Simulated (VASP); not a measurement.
# ZnO (P6_3mc) in VASP: single point with LDA

Aim: the single point of ZnO with LDA.

Everything below comes from runs of VASP 6.6.1. Logs are shortened: lines on timing, memory, paths and dates and some standing lists are left out, and cuts for length are marked.

## 1. The cell of the first run

Symmetry: P6_3mc, No. 186, hexagonal system. The conventional cell has a = 3.187 Å, b = 3.187 Å, c = 5.152 Å, α = 90.00°, β = 90.00°, γ = 120.00°. Zn (site symmetry 3m) has 4 O at 1.94 to 1.95 Å within 2.6 Å. Within 2.6 Å of O (site symmetry 3m) lie 4 Zn at 1.94 to 1.95 Å.

## 2. Single point, LDA

INCAR reads:

```
PREC     = Accurate       # precision mode
ENCUT    = 1340           # plane-wave cutoff, eV
EDIFF    = 1E-6           # SCF threshold, eV
ISMEAR   = -1             # smearing method
SIGMA    = 0.08           # smearing width, eV
LREAL    = F              # projectors in reciprocal space
LASPH    = T              # aspherical terms in the spheres
NELM     = 120            # most SCF steps
ALGO     = Normal         # electronic algorithm
ISIF     = 2              # what is computed and relaxed
LWAVE    = F              # write WAVECAR
LCHARG   = F              # write CHGCAR
GGA      = CA             # functional
NBANDS   = 26             # bands
GGA_COMPAT= F
```

KPOINTS reads:

```
Automatic mesh
0
Gamma
  12 12 6
```

POSCAR reads:

```
ZnO
1.0
    3.1871458518      0.0000000000      0.0000000000
   -1.5935729259      2.7601492732      0.0000000000
    0.0000000000      0.0000000000      5.1524051692
Zn O
2 2
Direct
    0.3333333333      0.6666666667      0.5002826654
    0.6666666667      0.3333333333      0.0002826654
    0.6666666667      0.3333333333      0.3787273346
    0.3333333333      0.6666666667      0.8787273346
```

Potentials or basis: VASP PAW LDA potentials, release 64 (Zn, O_h).

Started as:

```console
$ cat potpaw_LDA.64/Zn/POTCAR potpaw_LDA.64/O_h/POTCAR > POTCAR
$ mpirun -np 1 vasp_std > vasp.out
```

OUTCAR:

```text
PREC = Accurate
   ENCUT = 1340
   EDIFF = 1E-6
   ISMEAR = -1
   LREAL = F
   LASPH = T
   NELM = 120
   ISIF = 2
   GGA = CA

 ion  position               nearest neighbor table
   1  0.333  0.667  0.500-   3 1.94   3 1.94   3 1.94   4 1.95
   2  0.667  0.333  0.000-   4 1.94   4 1.94   4 1.94   3 1.95
   3  0.667  0.333  0.379-   1 1.94   1 1.94   1 1.94   2 1.95
   4  0.333  0.667  0.879-   2 1.94   2 1.94   2 1.94   1 1.95

  LATTYP: Found a hexagonal cell.
 ALAT       =     3.1871458518
 C/A-ratio  =     1.6166204525

  Lattice vectors:

 A1 = (   3.1871458518,   0.0000000000,   0.0000000000)
 A2 = (  -1.5935729259,   2.7601492732,   0.0000000000)
 A3 = (   0.0000000000,   0.0000000000,   5.1524051692)

Analysis of symmetry for initial positions (statically):
=====================================================================
 Subroutine PRICEL returns:
 Original cell was already a primitive cell.

 Routine SETGRP: Setting up the symmetry group for a
 hexagonal supercell.

 Subroutine GETGRP returns: Found 12 space group operations
 (whereof  6 operations were pure point group operations)
 out of a pool of 24 trial point group operations.

The static configuration has the point symmetry C_3v.
 The point group associated with its full space group is C_6v.

Analysis of symmetry for dynamics (positions and initial velocities):
=====================================================================
 Subroutine PRICEL returns:
 Original cell was already a primitive cell.

 Routine SETGRP: Setting up the symmetry group for a
 hexagonal supercell.

 Subroutine GETGRP returns: Found 12 space group operations
 (whereof  6 operations were pure point group operations)
 out of a pool of 24 trial point group operations.

The dynamic configuration has the point symmetry C_3v.
 The point group associated with its full space group is C_6v.

 Subroutine INISYM returns: Found 12 space group operations
 (whereof  6 operations are pure point group operations),
 and found     1 'primitive' translations

----------------------------------------------------------------------------------------

                                     Primitive cell

  volume of cell :      45.3257

  direct lattice vectors                    reciprocal lattice vectors
     3.187145852  0.000000000  0.000000000     0.313760351  0.181149623  0.000000000
    -1.593572926  2.760149273  0.000000000     0.000000000  0.362299246  0.000000000
     0.000000000  0.000000000  5.152405169     0.000000000  0.000000000  0.194084116

  length of vectors
     3.187145852  3.187145852  5.152405169     0.362299246  0.362299246  0.194084116

  position of ions in fractional coordinates (direct lattice)
     0.333333333  0.666666667  0.500282665
     0.666666667  0.333333333  0.000282665
     0.666666667  0.333333333  0.378727335
     0.333333333  0.666666667  0.878727335

  ion indices of the primitive-cell ions
   primitive index   ion index
                 1           1
                 2           2
                 3           3
                 4           4

----------------------------------------------------------------------------------------

 KPOINTS: Automatic mesh

Automatic generation of k-mesh.
 Grid dimensions read from file:
 generate k-points for:   12   12    6

 Generating k-lattice:

  Cartesian coordinates                     Fractional coordinates (reciprocal lattice)
     0.026146696  0.015095802  0.000000000     0.083333333  0.000000000  0.000000000
     0.000000000  0.030191604  0.000000000     0.000000000  0.083333333  0.000000000
     0.000000000  0.000000000  0.032347353     0.000000000  0.000000000  0.166666667

  Length of vectors
     0.030191604  0.030191604  0.032347353

  Shift w.r.t. Gamma in fractional coordinates (k-lattice)
     0.000000000  0.000000000  0.000000000

 Subroutine IBZKPT returns following result:
 ===========================================

 Found     76 irreducible k-points:

 Following reciprocal coordinates:
            Coordinates               Weight
  0.000000  0.000000  0.000000      1.000000
  0.083333 -0.000000  0.000000      6.000000
  0.166667 -0.000000  0.000000      6.000000
  0.250000 -0.000000  0.000000      6.000000
  0.333333 -0.000000  0.000000      6.000000
  0.416667 -0.000000  0.000000      6.000000
[... 16 lines left out ...]
  0.250000 -0.000000  0.166667     12.000000
  0.333333 -0.000000  0.166667     12.000000
 [... further k-points ...]
   k-points           NKPTS =     76   k-points in BZ     NKDIM =     76   number of bands    NBANDS=     26
   number of dos      NEDOS =    301   number of ions     NIONS =      4
   total plane-waves  NPLWV = 102400
   dimension x,y,z NGX =    40 NGY =   40 NGZ =   64
   dimension x,y,z NGXF=    80 NGYF=   80 NGZF=  128
   ions per type =               2   2
   NGX,Y,Z   is equivalent  to a cutoff of  20.86, 20.86, 20.65 a.u.
   NGXF,Y,Z  is equivalent  to a cutoff of  41.73, 41.73, 41.30 a.u.
 SYSTEM =  unknown system
   PREC   = accura    normal or accurate (medium, high low for compatibility)
   ISTART =      0    job   : 0-new  1-cont  2-samecut
   ICHARG =      2    charge: 1-file 2-atom 10-const
   ISPIN  =      1    spin polarized calculation?
   LNONCOLLINEAR =      F non collinear calculations
   LSORBIT =      F    spin-orbit coupling
   LASPH  =      T    aspherical Exc in radial PAW
   ENCUT  = 1340.0 eV  98.49 Ry    9.92 a.u.   9.51  9.51 15.38*2*pi/ulx,y,z
   NELM   =    120;   NELMIN=  2; NELMDL= -5     # of ELM steps
   EDIFF  = 0.1E-05   stopping-criterion for ELM
   LREAL  =      F    real-space projection
   EDIFFG = 0.1E-04   stopping-criterion for IOM
   NSW    =      0    number of steps for IOM
   IBRION =     -1    ionic relax: 0-MD 1-quasi-New 2-CG
   NFREE  =      0    steps in history (QN), initial steepest desc. (CG)
   ISIF   =      2    stress and relaxation
   ISYM   =      2    0-nonsym 1-usesym 2-fastsym
   POTIM  = 0.5000    time-step for ionic-motion
   TEBEG  =    0.0;   TEEND  =   0.0 temperature during run
   PSTRESS=    0.0 pullay stress
   NELECT =      36.0000    total number of electrons
   NUPDOWN=      -1.0000    fix difference up-down
   EMIN   =  10.00;   EMAX   =-10.00  energy-range for DOS
   EFERMI =   0.00;   METHOD = LEGACY
   ISMEAR =    -1;   SIGMA  =   0.08  broadening in eV -4-tet -1-fermi 0-gaus
   EFERMI_NEDOS =   21; number of points for ismear=-14 and -15
   IALGO  =     38    algorithm
   IMIX   =      4    mixing-type and parameters
     AMIX     =   0.40;   BMIX     =  1.00
     AMIX_MAG =   1.60;   BMIX_MAG =  1.00
  volume/ion in A,a.u.               =      11.33        76.47
  Fermi-wavevector in a.u.,A,eV,Ry     =   1.516099  2.865011 31.273746  2.298555
  Thomas-Fermi vector in A             =   2.625534
   LORBIT       =      0    0 simple, 1 ext, 2 COOP (PROOUT), +10 PAW based schemes
   GGA     = CA    functional components
   LHFCALC =     F    Hartree Fock is set to
   AEXX    =    0.0000 exact exchange contribution
   IVDW    =     0    specifies the selected vdW correction
   LEPSILON=     F    determine dielectric tensor
   LRPA    =     F    only Hartree local field effects (RPA)
 non-spin polarized calculation
  energy-cutoff  :     1340.00
  volume of cell :       45.33
 maximum number of plane-waves:      5107
 NGX is ok and might be reduce to    40

 number of electron      35.9999998 magnetization

 Free energy of the ion-electron system (eV)
  ---------------------------------------------------
  ext. energy  EPLUGINS =         0.00000000
  ---------------------------------------------------
  free energy    TOTEN  =       -21.17464593 eV

  energy without entropy =      -21.17458253  energy(sigma->0) =      -21.17461423

 E-fermi :   2.2093     XC(G=0): -11.7300

 val. band max:        1.6912535401   @ k =   0.0000   0.0000   0.0000
 cond. band min:       2.5035136865   @ k =   0.0000   0.0000   0.0000
 fundamental gap:      0.8122601464
 Fermi energy:         2.2092698587

 k-point     1 :       0.0000    0.0000    0.0000
  band No.  band energies     occupation
      1     -16.5297      2.00000
      2     -15.6870      2.00000
      3      -4.4311      2.00000
      4      -4.3393      2.00000
      5      -4.3393      2.00000
      6      -4.3007      2.00000
[... 18 lines left out ...]
     25      16.0072      0.00000
     26      16.0072      0.00000

 k-point     2 :       0.0833   -0.0000    0.0000
  band No.  band energies     occupation
      1     -16.4849      2.00000
      2     -15.6666      2.00000
      3      -4.4074      2.00000
      4      -4.3547      2.00000
      5      -4.3152      2.00000
      6      -4.2721      2.00000
[... 18 lines left out ...]
     25      15.8599      0.00000
     26      16.1089      0.00000

 k-point     3 :       0.1667   -0.0000    0.0000
  band No.  band energies     occupation
      1     -16.3585      2.00000
      2     -15.6123      2.00000
      3      -4.5267      2.00000
      4      -4.2517      2.00000
      5      -4.2408      2.00000
      6      -4.2058      2.00000
[... 18 lines left out ...]
     25      15.8341      0.00000
     26      16.2061      0.00000

 k-point     4 :       0.2500   -0.0000    0.0000
  band No.  band energies     occupation
      1     -16.1745      2.00000
      2     -15.5433      2.00000
      3      -4.6565      2.00000
      4      -4.2735      2.00000
      5      -4.1743      2.00000
      6      -4.0713      2.00000
[... 18 lines left out ...]
     25      15.1667      0.00000
     26      16.0434      0.00000

 k-point     5 :       0.3333   -0.0000    0.0000
  band No.  band energies     occupation
      1     -15.9709      2.00000
      2     -15.4863      2.00000
      3      -4.7247      2.00000
      4      -4.3321      2.00000
      5      -4.1118      2.00000
      6      -3.9240      2.00000
[... 18 lines left out ...]
     25      15.1848      0.00000
     26      15.9627      0.00000

 k-point     6 :       0.4167   -0.0000    0.0000
  band No.  band energies     occupation
      1     -15.7979      2.00000
      2     -15.4632      2.00000
      3      -4.6982      2.00000
      4      -4.4114      2.00000
      5      -4.0774      2.00000
      6      -3.7773      2.00000
[... 427 lines left out ...]
 k-point    21 :       0.0833   -0.0000    0.1667
  band No.  band energies     occupation
      1     -16.4332      2.00000
      2     -15.7246      2.00000
      3      -4.4934      2.00000
      4      -4.4223      2.00000
      5      -4.3071      2.00000
      6      -4.2865      2.00000
[... 18 lines left out ...]
     25      15.3015      0.00000
     26      15.8788      0.00000

 k-point    22 :       0.1667   -0.0000    0.1667
  band No.  band energies     occupation
      1     -16.3106      2.00000
      2     -15.6642      2.00000
      3      -4.5673      2.00000
      4      -4.4120      2.00000
      5      -4.2412      2.00000
      6      -4.2078      2.00000
[... 18 lines left out ...]
     25      14.9599      0.00000
     26      15.9774      0.00000

 k-point    23 :       0.2500   -0.0000    0.1667
  band No.  band energies     occupation
      1     -16.1328      2.00000
      2     -15.5858      2.00000
      3      -4.6925      2.00000
      4      -4.4115      2.00000
      5      -4.1589      2.00000
      6      -4.0914      2.00000
[... 18 lines left out ...]
     25      15.1668      0.00000
     26      15.9075      0.00000

 k-point    24 :       0.3333   -0.0000    0.1667
  band No.  band energies     occupation
      1     -15.9374      2.00000
      2     -15.5173      2.00000
      3      -4.7622      2.00000
      4      -4.4547      2.00000
      5      -4.0898      2.00000
      6      -3.9507      2.00000
[... 18 lines left out ...]
     25      15.2079      0.00000
     26      15.8846      0.00000

 [... further k-points ...]

------------------------ aborting loop because EDIFF is reached ----------------------------------------

  FORCE on cell =-STRESS in cart. coord.  units (eV):
  Direction    XX          YY          ZZ          XY          YZ          ZX
  --------------------------------------------------------------------------------------
  -------------------------------------------------------------------------------------
  Total        0.3131650      0.3131650      0.3141533      0.0000000      0.0000000      0.0000000
  in kB       11.0697865     11.0697865     11.1047220      0.0000000      0.0000000      0.0000000
  external PRESSURE =      11.0814317 kB  Pullay stress =       0.0000000 kB

 VOLUME and BASIS-vectors are now :
 -----------------------------------------------------------------------------
  energy-cutoff  :     1340.00
  volume of cell :       45.33
      direct lattice vectors                 reciprocal lattice vectors
     3.187145852  0.000000000  0.000000000     0.313760351  0.181149623  0.000000000
    -1.593572926  2.760149273  0.000000000     0.000000000  0.362299246  0.000000000
     0.000000000  0.000000000  5.152405169     0.000000000  0.000000000  0.194084116

 POSITION                                       TOTAL-FORCE (eV/Angst)
 -----------------------------------------------------------------------------------
     -0.00000      1.84010      2.57766         0.000000     -0.000000      0.001706
      1.59357      0.92005      0.00146        -0.000000      0.000000      0.001706
      1.59357      0.92005      1.95136        -0.000000      0.000000     -0.001706
     -0.00000      1.84010      4.52756         0.000000     -0.000000     -0.001706
 -----------------------------------------------------------------------------------
    total drift:                                0.000000     -0.000000      0.000141

  FREE ENERGIE OF THE ION-ELECTRON SYSTEM (eV)
  ---------------------------------------------------
  free  energy   TOTEN  =       -21.1746459339 eV

  energy  without entropy=      -21.1745825257  energy(sigma->0) =      -21.17461423
```

Run time: 4.4 min. Hardware: 1 thread of AMD EPYC 7R13 (Zen 3), shared host; peak memory 0.43 GiB.

What came out:

| Item | Value |
| --- | --- |
| Free energy | -21.1746 eV |
| Pressure | 1.1 GPa |
| Band gap on the k mesh | 0.81 eV |
